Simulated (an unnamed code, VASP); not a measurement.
One calculation of NbSb, two programs

```
Nb Sb
1.0
    -3.53008   -0.03330    0.03050
     0.05530   -0.01523   -6.56968
    -0.06661   -7.21409   -0.01679
Nb Sb
4 4
Direct
  0.51061 0.13509 0.98801
  0.48125 0.16183 0.49989
  0.04057 0.83552 0.77158
  0.93699 0.86316 0.22746
  0.49278 0.63711 0.02470
  0.48759 0.69811 0.53163
  0.98573 0.35191 0.71548
  0.06448 0.31727 0.24124
```

Change from the starting cell: cell x2, atoms moved at random (sigma 0.15 Å) and cell strained at random (1.5 %), then relaxed without symmetry.

Alike in both runs: task relaxation of cell and atoms; functional PBE; k mesh 6 × 4 × 4; occupations gaussian, width 0.2 eV; no spin polarisation.

|  | VASP | unnamed code |
| --- | --- | --- |
| version | VASP 6.6.1 | unnamed code |
| potentials or method | VASP PAW PBE potentials, release 64 (Nb_sv, Sb), cutoff 600 eV | scalar-relativistic, plane waves, PAW |
| valence electrons in the cell | 72 | 112 |

```csv
,VASP,unnamed code,unnamed code less VASP
"gap on the k mesh at the Fermi level, each at its own relaxed structure (eV)",none,none,-
relaxed volume (Å³/atom),20.93,21.02,+0.089
relaxed cell length with the largest relative difference (Å),6.499,6.539,+0.0406
```

A gap of «none» marks a metal or a gap that the smearing closes. VASP's potentials hold 72 valence electrons a cell and the unnamed code's 112, so a difference there can come from the potentials and not from the codes.

Neither program's run includes spin-orbit coupling.

Run times:

|  | VASP | unnamed code |
| --- | --- | --- |
| wall time | not given | 7.6 min |
| run on | 1 core | 1 thread |
| processor | AMD EPYC 9R45 (Zen 5) | Arm Neoverse V1 |
| launch command | `mpirun -np 1 vasp_std > vasp.out` | `dft run input.yaml --threads 1 --pin off --max-ram 3072MiB --backend cpu --events-out ev --progress --plain --runs-dir out` |

Each run was timed once on a host shared with other jobs, which can slow it. The unnamed code's time covers its whole relaxation, of 7 steps. The unnamed code was a development build.
